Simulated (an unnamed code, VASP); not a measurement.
**Two plane-wave programs on TaGe3Pt2**

```
Ta Ge Pt
1.0
     4.36471    0.00000    0.00000
     0.00000    4.36471    0.00000
     0.00000    0.00000    5.97110
Ta Ge Pt
1 3 2
Direct
  0.50000 0.50000 0.00000
  0.00000 0.00000 0.00000
  0.50000 0.50000 0.50000
  0.00000 0.00000 0.50000
  0.50000 0.00000 0.76432
  0.00000 0.50000 0.23568
```

Alike in both runs: functional PBE; k mesh 8 × 8 × 6; occupations gaussian, width 0.1 eV; no spin polarisation.

The unnamed code relaxed the structure, and its values are those at the end. VASP's run is a single point on that final structure, the one shown.

```csv
,VASP,unnamed code
version,VASP 6.6.1,unnamed code
potentials or method,"VASP PAW PBE potentials, release 64 (Ta_pv, Ge_d, Pt)","scalar-relativistic, plane waves, PAW"
plane-wave cutoff (eV),520,420
valence electrons in the cell,73,91
```

```tsv
	VASP	unnamed code	unnamed code less VASP
gap on the k mesh at the Fermi level (eV)	none	none	-
pressure (GPa)	0.0	0.0	+0.01
```

A gap of «none» marks a metal or a gap that the smearing closes. VASP's potentials hold 73 valence electrons a cell and the unnamed code's 91, so a difference there can come from the potentials and not from the codes.

Neither program's run includes spin-orbit coupling.

How long it took:

|  | unnamed code | VASP |
| --- | --- | --- |
| wall time | 155 s | not given |
| run on | 1 thread | 1 core |
| processor | Intel Xeon Platinum 8375C (Ice Lake) | Intel Xeon 8259CL |
| launch command | `dft run input.yaml --threads 1 --pin off --max-ram 2560MiB --backend cpu --events-out ev --progress --plain --runs-dir out` | `mpirun -np 1 vasp_std > vasp.out` |

Each time is that of a single run on a host shared with other jobs, which can slow it. The unnamed code's time covers its whole relaxation, of 4 steps. The unnamed code was a development build.
